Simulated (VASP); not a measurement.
A run of VASP 6.6.1:

Contents of INCAR:

```
SYSTEM = ZrS2
  PREC = Accurate
  ENCUT = 400
  EDIFF = 1E-6
  ISMEAR = 0
  SIGMA = 0.02
  LREAL = .False.
  LASPH = .True.
  NELM = 120
  ALGO = Normal
  ISIF = 2
  LWAVE = .False.
  LCHARG = .False.
  LDIPOL = .True.
  IDIPOL = 3
  DIPOL = 0.5 0.5 0.500
  GGA = PE
  IVDW = 12
  NBANDS = 19
  GGA_COMPAT = .False.
  NELMDL = -8
```

Contents of KPOINTS:

```
Automatic mesh
0
Gamma
  9 9 1
  0 0 0
```

The input POSCAR:

```
ZrS2
1.0
    3.7710000000      0.0000000000      0.0000000000
   -1.8855000000      3.2657817977      0.0000000000
    0.0000000000      0.0000000000     32.0000000000
Zr S
1 2
Direct
    0.0000000000      0.0000000000      0.5000000000
    0.3333333333      0.6666666667      0.5455781250
    0.6666666667      0.3333333333      0.4544218750
```

Potentials or basis: VASP PAW PBE potentials, release 64 (Zr_sv, S).

Run with:

```sh
$ cat potpaw_PBE.64/Zr_sv/POTCAR potpaw_PBE.64/S/POTCAR > POTCAR
$ mpirun -np 1 vasp_std > vasp.out
```

Hardware: 1 thread of Intel(R) Xeon(R) Processor (Emerald Rapids), with other jobs on the host.

**Question.** Estimate the wall time of this run.

**Answer.** Run time: 4 min on 1 thread of Intel(R) Xeon(R) Processor (Emerald Rapids) (shared host), peak memory 0.42 GiB. Counts: scf iterations 26, k points 12.
